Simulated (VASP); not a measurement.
# Zr12H (a cell with a defect) in VASP: single point with PBEsol

Aim: the single point of Zr12H (a cell with a defect) with PBEsol.

All numbers are computed with VASP 6.6.1; they aren't measurements. Logs are shortened: lines on timing, memory, paths and dates and some standing lists are left out, and cuts for length are marked.

## (1) The cell of the first run

The cell holds a defect, 13 atoms: a = 6.460 Å, b = 9.690 Å, c = 5.145 Å, α = 90.00°, β = 90.00°, γ = 120.00°.

## (2) Single point, PBEsol

INCAR reads:

```
SYSTEM = Zr12H
PREC = Accurate
ENCUT = 520
EDIFF = 1E-7
ISMEAR = 0
SIGMA = 0.05
LREAL = .False.
LASPH = .True.
NELM = 60
ALGO = Normal
ISIF = 2
LWAVE = .False.
LCHARG = .False.
GGA = PS
NBANDS = 84
```

KPOINTS reads:

```
regular mesh
0
Gamma
  3 2 3
  0 0 0
```

POSCAR reads:

```
Zr12H
1.0
    6.4600000000      0.0000000000      0.0000000000
   -4.8450000000      8.3917860000      0.0000000000
    0.0000000000      0.0000000000      5.1453900000
Zr H
12 1
Direct
    0.0022397122      0.0025004212     -0.0013831799
    0.1623799058      0.2186029291      0.5007497974
    0.0034714802      0.3312501058      0.0073578485
    0.1724361614      0.5566533751      0.5089359602
    0.0038843394      0.6722201925      0.0053208795
    0.1683226808      0.8906605817      0.5047327802
    0.4981367855     -0.0031810868     -0.0028462371
    0.6627153168      0.2155306391      0.4952003638
    0.4939939973      0.3310351336     -0.0088234322
    0.6626072687      0.5561832725      0.4929476677
    0.5040778810      0.6687789703     -0.0006870228
    0.6644976297      0.8850754774      0.5024546244
    0.8328469129      0.4433052749      0.2504270813
```

Potentials or basis: VASP PAW PBE potentials, release 64 (Zr_sv, H).

Launch:

```bash
$ cat potpaw_PBE.64/Zr_sv/POTCAR potpaw_PBE.64/H/POTCAR > POTCAR
$ mpirun -np 1 vasp_std > vasp.out
```

OUTCAR:

```text
SYSTEM = Zr12H
   PREC = Accurate
   ENCUT = 520
   EDIFF = 1E-7
   ISMEAR = 0
   LREAL = .False.
   LASPH = .True.
   NELM = 60
   ISIF = 2
   GGA = PS

 ion  position               nearest neighbor table
   1  0.002  0.003  0.999-   2 3.14   6 3.15   2 3.16  12 3.18   9 3.18   3 3.18   6 3.20   5 3.21
                            12 3.21  11 3.23   7 3.23   7 3.23
   2  0.162  0.219  0.501-   9 3.13   3 3.13   1 3.14   1 3.16   3 3.19   6 3.20   9 3.21   8 3.21
                            12 3.22   4 3.24   8 3.25  10 3.25
   3  0.003  0.331  0.007-  13 2.27   2 3.13   8 3.15   9 3.17   1 3.18   4 3.19   2 3.19   4 3.20
                             8 3.25  11 3.25   7 3.25   9 3.29   5 3.30
   4  0.172  0.557  0.509-  13 2.32  11 3.13  10 3.17  12 3.18   3 3.19   5 3.19   3 3.20  11 3.21
                             5 3.22   2 3.24   6 3.25  10 3.29   8 3.30
   5  0.004  0.672  0.005-  13 2.30  10 3.15   6 3.16   6 3.16   7 3.17   4 3.19   1 3.21  11 3.21
                             4 3.22  11 3.25  10 3.26   9 3.30   3 3.30
   6  0.168  0.891  0.505-   7 3.13   1 3.15   5 3.16   5 3.16   8 3.17   2 3.20   7 3.20   1 3.20
                            12 3.23  12 3.23   4 3.25  10 3.25
   7  0.498  0.997  0.997-   6 3.13   8 3.15  12 3.16   8 3.17   5 3.17   6 3.20  11 3.20  12 3.20
                             1 3.23   1 3.23   9 3.25   3 3.25
   8  0.663  0.216  0.495-  13 2.29   3 3.15   7 3.15   7 3.17   6 3.17   9 3.19  12 3.21   2 3.21
                             9 3.22   2 3.25   3 3.25   4 3.30  10 3.30
   9  0.494  0.331  0.991-  13 2.32   2 3.13   3 3.17   1 3.18  10 3.18   8 3.19  10 3.20   2 3.21
                             8 3.22  11 3.24   7 3.25   3 3.29   5 3.30
  10  0.663  0.556  0.493-  13 2.27  11 3.13   5 3.15   4 3.17  12 3.18   9 3.18  11 3.19   9 3.20
                             2 3.25   6 3.25   5 3.26   4 3.29   8 3.30
  11  0.504  0.669  0.999-  10 3.13   4 3.13  12 3.14  12 3.16  10 3.19   7 3.20   4 3.21   5 3.21
                             1 3.23   9 3.24   5 3.25   3 3.25
  12  0.664  0.885  0.502-  11 3.14   7 3.16  11 3.16   1 3.18   4 3.18  10 3.18   7 3.20   8 3.21
                             1 3.21   2 3.22   6 3.23   6 3.23
  13  0.833  0.443  0.250-   3 2.27  10 2.27   8 2.29   5 2.30   9 2.32   4 2.32

  LATTYP: Found a simple monoclinic cell.
 ALAT       =     6.4600000000
 B/A-ratio  =     0.7965000000
 C/A-ratio  =     1.3228756308
 COS(beta)  =    -0.1889822400

  Lattice vectors:

 A1 = (   6.4600000000,   0.0000000000,   0.0000000000)
 A2 = (   0.0000000000,   0.0000000000,   5.1453900000)
 A3 = (  -1.6150000000,  -8.3917860000,   0.0000000000)

Analysis of symmetry for initial positions (statically):
=====================================================================
 Subroutine PRICEL returns:
 Original cell was already a primitive cell.

 Routine SETGRP: Setting up the symmetry group for a
 simple monoclinic supercell.
[... 164 lines left out ...]
     AMIX     =   0.40;   BMIX     =  1.00
     AMIX_MAG =   1.60;   BMIX_MAG =  1.00
  volume/ion in A,a.u.               =      21.46       144.80
  Fermi-wavevector in a.u.,A,eV,Ry     =   1.316323  2.487490 23.574895  1.732706
  Thomas-Fermi vector in A             =   2.446443
   LORBIT       =      0    0 simple, 1 ext, 2 COOP (PROOUT), +10 PAW based schemes
   GGA     = PS    functional components
   LHFCALC =     F    Hartree Fock is set to
   AEXX    =    0.0000 exact exchange contribution
   IVDW    =     0    specifies the selected vdW correction
   LEPSILON=     F    determine dielectric tensor
   LRPA    =     F    only Hartree local field effects (RPA)
 non-spin polarized calculation
 Gauss-broadening in eV      SIGMA  =   0.05
  energy-cutoff  :      520.00
  volume of cell :      278.94
 maximum number of plane-waves:      7545
   NGX = 25   NGY = 37   NGZ = 19

 number of electron     145.0000000 magnetization

 Free energy of the ion-electron system (eV)
  ---------------------------------------------------
  ext. energy  EPLUGINS =         0.00000000
  ---------------------------------------------------
  free energy    TOTEN  =      -112.43425455 eV

  energy without entropy =     -112.40358658  energy(sigma->0) =     -112.41892057

 E-fermi :   8.9219     XC(G=0): -11.2553

 val. band max:        8.9155862850   @ k =  -0.3333   0.0000   0.3333
 cond. band min:       8.9320547878   @ k =  -0.3333   0.0000   0.3333
 fundamental gap:      0.0164685028
 Fermi energy:         8.9218977205

 k-point     1 :       0.0000    0.0000    0.0000
  band No.  band energies     occupation
      1     -39.7930      2.00000
      2     -39.7157      2.00000
      3     -39.6833      2.00000
      4     -39.6798      2.00000
      5     -39.6607      2.00000
      6     -39.6536      2.00000
[... 859 lines left out ...]
     83       9.5857      0.00000
     84       9.9316      0.00000

------------------------ aborting loop because EDIFF is reached ----------------------------------------

  FORCE on cell =-STRESS in cart. coord.  units (eV):
  Direction    XX          YY          ZZ          XY          YZ          ZX
  --------------------------------------------------------------------------------------
  -------------------------------------------------------------------------------------
  Total       -4.6037586     -3.7505714     -3.9637962      0.3161603      0.3567903      0.0874346
  in kB      -26.4434374    -21.5428322    -22.7675702      1.8159871      2.0493607      0.5022139
  external PRESSURE =     -23.5846133 kB  Pullay stress =       0.0000000 kB

 VOLUME and BASIS-vectors are now :
 -----------------------------------------------------------------------------
  energy-cutoff  :      520.00
  volume of cell :      278.94
      direct lattice vectors                 reciprocal lattice vectors
     6.460000000  0.000000000  0.000000000     0.154798762  0.089373108  0.000000000
    -4.845000000  8.391786000  0.000000000     0.000000000  0.119164145  0.000000000
     0.000000000  0.000000000  5.145390000     0.000000000  0.000000000  0.194348728

 POSITION                                       TOTAL-FORCE (eV/Angst)
 -----------------------------------------------------------------------------------
      0.00235      0.02098      5.13827        -0.005073      0.001591      0.003290
     -0.01016      1.83447      2.57655        -0.007739      0.002219      0.007332
     -1.58248      2.77978      0.03786         0.002891      0.000932     -0.000544
     -1.58305      4.67132      2.61867         0.006944      0.000505     -0.004564
     -3.23181      5.64113      0.02738        -0.003495     -0.000203     -0.001771
     -3.22789      7.47423      2.59705        -0.007222     -0.008786      0.001662
     -1.61162      8.36509      5.13075         0.009266      0.009609     -0.009259
      3.23690      1.80869      2.54800        -0.003468     -0.006202      0.012196
      1.58734      2.77798      5.09999        -0.005805     -0.005657      0.001833
      1.58574      4.66737      2.53641         0.005554      0.000637     -0.001188
      0.01611      5.61225      5.14185         0.005344      0.002090     -0.001868
      0.00446      7.42736      2.58532         0.003167     -0.002669     -0.004923
      3.23238      3.72012      1.28854        -0.000364      0.005934     -0.002197
 -----------------------------------------------------------------------------------
    total drift:                               -0.000008      0.000034      0.000012

  FREE ENERGIE OF THE ION-ELECTRON SYSTEM (eV)
  ---------------------------------------------------
  free  energy   TOTEN  =      -112.4342545537 eV

  energy  without entropy=     -112.4035865840  energy(sigma->0) =     -112.41892057
```

OSZICAR:

```text
N       E                     dE             d eps       ncg     rms          rms(c)
DAV:   1     0.167289752380E+04    0.16729E+04   -0.76323E+04  1680   0.172E+03
DAV:   2     0.449444607036E+02   -0.16280E+04   -0.15942E+04  1904   0.528E+02
DAV:   3    -0.983691534752E+02   -0.14331E+03   -0.13787E+03  2720   0.111E+02
DAV:   4    -0.116304406099E+03   -0.17935E+02   -0.17629E+02  2544   0.339E+01
DAV:   5    -0.117782008562E+03   -0.14776E+01   -0.14665E+01  2384   0.796E+00    0.379E+01
DAV:   6    -0.113276049406E+03    0.45060E+01   -0.77654E+00  1996   0.113E+01    0.148E+01
DAV:   7    -0.112436735522E+03    0.83931E+00   -0.45584E+00  2120   0.776E+00    0.274E+00
DAV:   8    -0.112431354750E+03    0.53808E-02   -0.95002E-01  2248   0.356E+00    0.252E+00
DAV:   9    -0.112436337331E+03   -0.49826E-02   -0.24052E-01  2224   0.223E+00    0.777E-01
DAV:  10    -0.112441787451E+03   -0.54501E-02   -0.10806E-01  2392   0.153E+00    0.411E-01
DAV:  11    -0.112434182008E+03    0.76054E-02   -0.36310E-02  2248   0.923E-01    0.722E-02
DAV:  12    -0.112434258948E+03   -0.76939E-04   -0.38713E-03  2344   0.197E-01    0.576E-02
DAV:  13    -0.112434250817E+03    0.81309E-05   -0.27703E-04  2544   0.693E-02    0.360E-02
DAV:  14    -0.112434254995E+03   -0.41777E-05   -0.58227E-05  2392   0.358E-02    0.166E-02
DAV:  15    -0.112434255752E+03   -0.75714E-06   -0.28527E-05  2328   0.246E-02    0.614E-03
DAV:  16    -0.112434254679E+03    0.10732E-05   -0.77321E-06  2264   0.126E-02    0.397E-03
DAV:  17    -0.112434254646E+03    0.32411E-07   -0.10861E-06  2016   0.421E-03    0.257E-03
DAV:  18    -0.112434254554E+03    0.92567E-07   -0.35596E-07  1536   0.278E-03
   1 F= -.11243425E+03 E0= -.11241892E+03  d E =-.306680E-01
```

stdout:

```text
POSCAR found type information on POSCAR ZrH
 POSCAR found :  2 types and      13 ions
 scaLAPACK will be used
 -----------------------------------------------------------------------------
|                                                                             |
|                                                                             |
[... 21 lines left out ...]
|     Results are often still useful ...                                      |
|                                                                             |
 -----------------------------------------------------------------------------

 POSCAR, INCAR and KPOINTS ok, starting setup
 FFT: planning ... GRIDC
 FFT: planning ... GRID_SOFT
 FFT: planning ... GRID
 WAVECAR not read
 entering main loop
```

Run time: 6.6 min. Hardware: 1 thread of Intel Xeon 8481C, shared host; peak memory 0.43 GiB.

Results:

| Quantity | Value |
| --- | --- |
| Free energy | -112.4343 eV |
| Pressure | -2.4 GPa |
| Largest force | 0.016 eV/Å |
| Band gap on the k mesh | zero (an odd number of electrons rules out a gap without spin polarisation) |

Forces on the atoms (eV/Å):
```
Zr  -0.005  0.002  0.003
Zr  -0.008  0.002  0.007
Zr   0.003  0.001 -0.001
Zr   0.007  0.001 -0.005
Zr  -0.003  0.000 -0.002
Zr  -0.007 -0.009  0.002
Zr   0.009  0.010 -0.009
Zr  -0.003 -0.006  0.012
Zr  -0.006 -0.006  0.002
Zr   0.006  0.001 -0.001
Zr   0.005  0.002 -0.002
Zr   0.003 -0.003 -0.005
H    0.000  0.006 -0.002
```

Stress tensor (GPa, compression positive):
```
-2.64  0.18  0.05
 0.18 -2.15  0.20
 0.05  0.20 -2.28
```

Caveat: the k points lie up to 0.41 Å⁻¹ apart, too coarse for converged energies and pressures of a metal; the PAW data sets were made with another functional, which shifts forces and pressure a little.
